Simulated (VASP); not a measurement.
Here is a VASP 6.6.1 calculation.

The input INCAR:

```
PREC = Accurate ; ENCUT = 500
EDIFF = 1E-6 ; ISMEAR = 0
SIGMA = 0.1 ; LREAL = F
LASPH = T ; NELM = 120
ALGO = Normal ; ISIF = 2
LWAVE = F ; LCHARG = F
GGA = PE ; NBANDS = 30
GGA_COMPAT = F
```

The input KPOINTS:

```
Automatic mesh
0
Gamma
  4 4 4
```

The input POSCAR:

```
SiPdPt3
1.0
    4.8174176098      0.0000000000      0.0000000000
    0.0000000000      4.8174176098      0.0000000000
    0.0000000000      0.0000000000      4.8174176098
Si Pd Pt
1 1 3
Direct
    0.0000000000      0.0000000000      0.0000000000
    0.5000000000      0.5000000000      0.5000000000
    0.0000000000      0.5000000000      0.5000000000
    0.5000000000      0.0000000000      0.5000000000
    0.5000000000      0.5000000000      0.0000000000
```

Potentials or basis: VASP PAW PBE potentials, release 64 (Si, Pd, Pt).

Command:

```console
$ cat potpaw_PBE.64/Si/POTCAR potpaw_PBE.64/Pd/POTCAR potpaw_PBE.64/Pt/POTCAR > POTCAR
$ mpirun -np 1 vasp_std > vasp.out
```

Task: Predict the pressure.

Result: -0.3 GPa.

Task: Predict the band gap on the k mesh.

Result: Zero (bands 22 and 23 overlap by 0.95 eV).

Caveat: spin-orbit coupling is left out, which moves the levels of the heavy elements.

Time and hardware: the PBE single point behind this (5 atoms in its input) needed 27 s of wall time on one MPI rank of Intel Xeon 8481C. The host was shared, so the time is rough.
